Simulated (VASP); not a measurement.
Input of a VASP 6.6.1 run:

File INCAR:

```
ALGO = Normal ; EDIFF = 1E-6
EDIFFG = -0.08 ; ENCUT = 600
GGA = PE ; IBRION = 2
ISIF = 3 ; ISMEAR = 0
LASPH = True ; LCHARG = False
LREAL = False ; LWAVE = False
NELM = 80 ; NSW = 36
PREC = Accurate ; SIGMA = 0.2
```

KPOINTS

```
k-points
0
Gamma
  3 3 2
```

POSCAR

```
Sn2Bi3O3
1.0
    5.3177953200      0.0000000000      0.0000000000
    0.0000000000      5.3177953200      0.0000000000
    0.0000000000      0.0000000000      7.3433356500
Sn Bi O
2 3 3
Direct
    0.0000000000      0.0000000000      0.1775320400
    0.0000000000      0.0000000000      0.8224679600
    0.5000000000      0.5000000000      0.7822935100
    0.5000000000      0.5000000000      0.2177064900
    0.0000000000      0.0000000000      0.5000000000
    0.0000000000      0.5000000000      0.5000000000
    0.5000000000      0.0000000000      0.5000000000
    0.5000000000      0.5000000000      0.0000000000
```

Potentials or basis: VASP PAW PBE potentials, release 64 (Sn_d, Bi_d, O).

Run with:

```console
$ cat potpaw_PBE.64/Sn_d/POTCAR potpaw_PBE.64/Bi_d/POTCAR potpaw_PBE.64/O/POTCAR > POTCAR
$ mpirun -np 1 vasp_std > vasp.out
```

(1) Estimate the space group after relaxing (to 0.1 Å).

(2) Estimate the band gap on the k mesh.

(3) What does it give for the relaxed volume?

Results:

(1) P4/mmm (No. 123).

(2) zero (an odd number of electrons rules out a gap without spin polarisation).

(3) 22.54 Å³/atom.

Caveat: the k points lie up to 0.47 Å⁻¹ apart in the final cell, too coarse for converged energies and pressures of a metal; a cell axis changed by over 15 % at a fixed basis, so the end point is rough; spin-orbit coupling is left out, which moves the levels of the heavy elements.

Run time: the PBE cell relaxation behind this (8 atoms in its input) needed 16 min on one MPI rank of AMD EPYC 9R45 (Zen 5). The host was shared with other jobs.
